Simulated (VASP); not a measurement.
# Lu (Im-3m) in VASP: notebook, part 2 of 2

VASP 6.6.1.

## Step 3: Single point, PBEsol

This run uses another cell than the first one, of 19.32 Å³/atom.

INCAR

```
  ALGO = Normal
  EDIFF = 1E-6
  ENCUT = 520
  GGA = PS
  ISIF = 2
  ISMEAR = -1
  LASPH = True
  LCHARG = False
  LREAL = False
  LWAVE = False
  NBANDS = 18
  NELM = 100
  PREC = Accurate
  SIGMA = 0.1
```

KPOINTS

```
k-points
0
Gamma
  9 9 9
```

POSCAR

```
Lu
1.0
    2.9275880004     -0.0000000162     -0.0000000281
   -0.9758626515      2.7601564423     -0.0000000281
   -0.9758626515     -1.3800781806      2.3903656208
Lu
1
Direct
    0.0000000000      0.0000000000      0.0000000000
```

Potentials or basis: VASP PAW PBE potentials, release 64 (Lu).

On the command line:

```bash
$ cat potpaw_PBE.64/Lu/POTCAR > POTCAR
$ mpirun -np 1 vasp_std > vasp.out
```

It took 26 s on 1 thread of AMD EPYC 7R13, shared host; peak memory 0.12 GiB.

The run converged. Its results:

* Free energy: -4.1862 eV
* Pressure: 30.8 GPa
* Band gap on the k mesh: zero (an odd number of electrons rules out a gap without spin polarisation)

Levels at points of the mesh, in eV from the Fermi level:
```csv
k point,band 10,band 11,band 12,band 13,band 14,band 15,band 16,band 17
"(0.00, 0.00, 0.00)",-4.46,-4.46,-4.39,2.54,2.54,2.54,5.88,5.88
```

Caveat: the cell stands under pressure; the PAW data sets were made with another functional, which shifts forces and pressure a little; spin-orbit coupling is left out, which moves the levels of the heavy elements.

## Step 4: Single point, PBEsol

This run uses another cell than the first one, of 22.19 Å³/atom.

INCAR

```
PREC = Accurate
ENCUT = 520
EDIFF = 1E-6
ISMEAR = -1
SIGMA = 0.1
LREAL = F
LASPH = T
NELM = 60
ALGO = Normal
ISIF = 2
LWAVE = F
LCHARG = T
GGA = PS
LELF = T
LVHAR = T
NBANDS = 18
```

KPOINTS

```
Automatic mesh
0
Gamma
  9 9 9
```

POSCAR

```
Lu
1.0
    3.0662355301     -0.0000000170     -0.0000000294
   -1.0220784940      2.8908745871     -0.0000000294
   -1.0220784940     -1.4454372511      2.5035708561
Lu
1
Direct
    0.0000000000      0.0000000000      0.0000000000
```

Potentials or basis: VASP PAW PBE potentials, release 64 (Lu).

On the command line:

```bash
$ cat potpaw_PBE.64/Lu/POTCAR > POTCAR
$ mpirun -np 1 vasp_std > vasp.out
```

OUTCAR:

```text
PREC = Accurate
   ENCUT = 520
   EDIFF = 1E-6
   ISMEAR = -1
   LREAL = F
   LASPH = T
   NELM = 60
   ISIF = 2
   GGA = PS

 ion  position               nearest neighbor table
   1  0.000  0.000  0.000-

  LATTYP: Found a body centered cubic cell.
 ALAT       =     3.5405838174

  Lattice vectors:

 A1 = (   3.0662355301,  -0.0000000170,  -0.0000000294)
 A2 = (  -1.0220784940,   2.8908745871,  -0.0000000294)
 A3 = (  -1.0220784940,  -1.4454372511,   2.5035708561)

Analysis of symmetry for initial positions (statically):
=====================================================================
 Subroutine PRICEL returns:
 Original cell was already a primitive cell.

 Routine SETGRP: Setting up the symmetry group for a
 body centered cubic supercell.

 Subroutine GETGRP returns: Found 48 space group operations
 (whereof 48 operations were pure point group operations)
 out of a pool of 48 trial point group operations.

The static configuration has the point symmetry O_h .

Analysis of symmetry for dynamics (positions and initial velocities):
=====================================================================
 Subroutine PRICEL returns:
[... 152 lines left out ...]
  energy without entropy =       -4.53246947  energy(sigma->0) =       -4.56230702

 E-fermi :   3.3453     XC(G=0): -12.1905

 val. band max:        3.3176999164   @ k =   0.2222   0.2222   0.0000
 cond. band min:       3.4200052286   @ k =   0.4444   0.1111   0.0000
 fundamental gap:      0.1023053122
 Fermi energy:         3.3453497325

 k-point     1 :       0.0000    0.0000    0.0000
  band No.  band energies     occupation
      1     -52.5097      2.00000
      2     -22.6440      2.00000
      3     -22.6440      2.00000
      4     -22.6440      2.00000
      5      -3.4608      2.00000
      6      -1.4422      2.00000
[... 481 lines left out ...]
      5      -1.4077      2.00000
      6      -1.3999      2.00000
[... 10 lines left out ...]
     17      13.2215      0.00000
     18      14.0524      0.00000

 [... further k-points ...]

------------------------ aborting loop because EDIFF is reached ----------------------------------------

  FORCE on cell =-STRESS in cart. coord.  units (eV):
  Direction    XX          YY          ZZ          XY          YZ          ZX
  --------------------------------------------------------------------------------------
  -------------------------------------------------------------------------------------
  Total        2.1505835      2.1505835      2.1505835      0.0000000      0.0000000      0.0000000
  in kB      155.2645250    155.2645250    155.2645250      0.0000000      0.0000000      0.0000000
  external PRESSURE =     155.2645250 kB  Pullay stress =       0.0000000 kB

 VOLUME and BASIS-vectors are now :
 -----------------------------------------------------------------------------
  energy-cutoff  :      520.00
  volume of cell :       22.19
      direct lattice vectors                 reciprocal lattice vectors
     3.066235530 -0.000000017 -0.000000029     0.326132809  0.115305361  0.199714737
    -1.022078494  2.890874587 -0.000000029     0.000000004  0.345916082  0.199714737
    -1.022078494 -1.445437251  2.503570856     0.000000004  0.000000005  0.399429483

 POSITION                                       TOTAL-FORCE (eV/Angst)
 -----------------------------------------------------------------------------------
      0.00000      0.00000      0.00000        -0.000000      0.000000      0.000000
 -----------------------------------------------------------------------------------
    total drift:                                0.000000      0.000000     -0.000000

  FREE ENERGIE OF THE ION-ELECTRON SYSTEM (eV)
  ---------------------------------------------------
  free  energy   TOTEN  =        -4.5921445782 eV

  energy  without entropy=       -4.5324694685  energy(sigma->0) =       -4.56230702
```

Wall time 27 s (1 thread of AMD EPYC 7R13, shared host); peak memory 0.13 GiB.

What came out:

```yaml
Free_energy: -4.5921 eV
Pressure: 15.5 GPa
Band_gap_on_the_k_mesh: zero (an odd number of electrons rules out a gap without spin polarisation)
```

Levels at points of the mesh, in eV from the Fermi level:
| k point | band 8 | band 9 | band 10 | band 11 | band 12 | band 13 | band 14 | band 15 | band 16 | band 17 |
| --- | --- | --- | --- | --- | --- | --- | --- | --- | --- | --- |
| (0.00, 0.00, 0.00) | -4.79 | -4.60 | -4.60 | -4.60 | -4.56 | 2.39 | 2.39 | 2.39 | 5.33 | 5.33 |

Caveat: the cell stands under pressure; the PAW data sets were made with another functional, which shifts forces and pressure a little; spin-orbit coupling is left out, which moves the levels of the heavy elements.

## Step 5: Single point, PBEsol

This run uses another cell than the first one, of 27.97 Å³/atom.

INCAR

```
SYSTEM = Lu
PREC     = Accurate       ! precision mode
ENCUT    = 520            ! plane-wave cutoff, eV
EDIFF    = 1E-6           ! SCF threshold, eV
ISMEAR   = -1             ! smearing method
SIGMA    = 0.1            ! smearing width, eV
LREAL    = .FALSE.        ! projectors in reciprocal space
LASPH    = .TRUE.         ! aspherical terms in the spheres
NELM     = 80             ! most SCF steps
ALGO     = Normal         ! electronic algorithm
ISIF     = 2              ! what is computed and relaxed
LWAVE    = .FALSE.        ! write WAVECAR
LCHARG   = .TRUE.         ! write CHGCAR
GGA      = PS             ! functional
LELF     = .TRUE.         ! ELF
LVHAR    = .TRUE.       
NBANDS   = 18             ! bands
```

KPOINTS

```
Automatic mesh
0
G
  9 9 9
  0 0 0
```

POSCAR

```
Lu
1.0
    3.3120943091     -0.0000000183     -0.0000000318
   -1.1040314191      3.1226724673     -0.0000000318
   -1.1040314191     -1.5613361878      2.7043137108
Lu
1
Direct
    0.0000000000      0.0000000000      0.0000000000
```

On the command line:

```bash
$ cat potpaw_PBE.64/Lu/POTCAR > POTCAR
$ mpirun -np 1 vasp_std > vasp.out
```

Wall time 36 s (1 thread of AMD EPYC 7R13, shared host); peak memory 0.15 GiB.

It converged, with:

- Free energy: -4.8340 eV
- Pressure: 0.2 GPa
- Band gap on the k mesh: zero (an odd number of electrons rules out a gap without spin polarisation)

Levels at points of the mesh, in eV from the Fermi level:
```csv
k point,band 10,band 11,band 12,band 13,band 14,band 15
"(0.00, 0.00, 0.00)",-4.96,-4.96,-4.94,2.13,2.13,2.13
```

Caveat: the PAW data sets were made with another functional, which shifts forces and pressure a little; spin-orbit coupling is left out, which moves the levels of the heavy elements.

## Step 6: The runs side by side

```tsv
cell	gap on the mesh (eV)	pressure (GPa)
a = 2.832 Å, angles 109.5°, 1 atom	none	46.1
a = 2.928 Å, angles 109.5°, 1 atom	none	30.8
a = 3.066 Å, angles 109.5°, 1 atom	none	15.5
a = 3.312 Å, angles 109.5°, 1 atom	none	0.2
```

Alike in all rows: task single point; level PBEsol; potentials or basis VASP PAW PBE potentials, release 64 (Lu); no spin polarisation; k mesh 9 × 9 × 9; cutoff (eV) 520; smearing fermi-dirac 0.1 eV.

Caveats: the PAW data sets were made with another functional, which shifts forces and pressure a little; spin-orbit coupling is left out, which moves the levels of the heavy elements; the cell stands under pressure (at least some runs).

Absolute energies hang on the potentials; compare differences alone.

The gap in the log of VASP goes by the Fermi energy; the results here count the filled bands.